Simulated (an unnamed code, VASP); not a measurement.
## MgO: VASP beside the unnamed code

Contents of INCAR:

```
SYSTEM = MgO
PREC = Accurate
ENCUT = 840
EDIFF = 1E-6
ISMEAR = 0
SIGMA = 0.05
LREAL = .False.
LASPH = .True.
NELM = 120
ALGO = Normal
ISIF = 2
LWAVE = .False.
LCHARG = .False.
GGA = PE
NBANDS = 15
GGA_COMPAT = .False.
```

KPOINTS

```
regular mesh
0
Gamma
  9 9 9
  0 0 0
```

Contents of POSCAR:

```
MgO
1.0
    0.0000000000      2.1610000000      2.1610000000
    2.1610000000      0.0000000000      2.1610000000
    2.1610000000      2.1610000000      0.0000000000
Mg O
1 1
Direct
    0.0000000000      0.0000000000      0.0000000000
    0.5000000000      0.5000000000      0.5000000000
```

Input for the unnamed code:

```yaml
crystal:
  lattice:
    - [0.0, 2.161, 2.161]
    - [2.161, 0.0, 2.161]
    - [2.161, 2.161, 0.0]
  atoms:
    - { symbol: Mg, position: [0.0, 0.0, 0.0] }
    - { symbol: O, position: [0.5, 0.5, 0.5] }
hamiltonian:
  xc: pbe
  pseudopotentials: { kind: paw }
basis:
  ecutwfc: 420
kpoints:
  mp_grid: { grid: [9, 9, 9] }
scf:
  occupations: { method: gaussian, width: 0.05 }
  lower_state_search: "off"
output:
  forces: true
  stress: true
  write_density: true
  write_potential: true
  elf: true
  volumetric_format: npy
```

Alike in both runs: task single point; functional PBE; k mesh 9 × 9 × 9; occupations gaussian, width 0.05 eV; no spin polarisation.

|  | VASP | unnamed code |
| --- | --- | --- |
| version | VASP 6.6.1 | unnamed code |
| potentials or method | VASP PAW PBE potentials, release 64 (Mg_sv, O) | PAW, plane waves, scalar-relativistic |
| plane-wave cutoff (eV) | 840 | 420 |
| valence electrons in the cell | 16 | 16 |

```tsv
	VASP	unnamed code	unnamed code less VASP
gap on the k mesh at the Fermi level (eV)	4.03	4.03	+0.005
pressure (GPa)	-6.5	-6.5	+0.03
```

With one functional, cell and mesh, what is left measures potentials, basis and numerics.

Time and hardware:

- unnamed code: 1.4 s of wall time on 2 threads of an Arm Neoverse V1, started by `dft run input.yaml --threads 2 --pin off --max-ram 5120MiB --backend cpu --events-out ev --progress --plain --runs-dir out`.

Each time is that of a single run on a shared host, so it is rough. A run may also have computed things that aren't shown. The unnamed code was a development build.
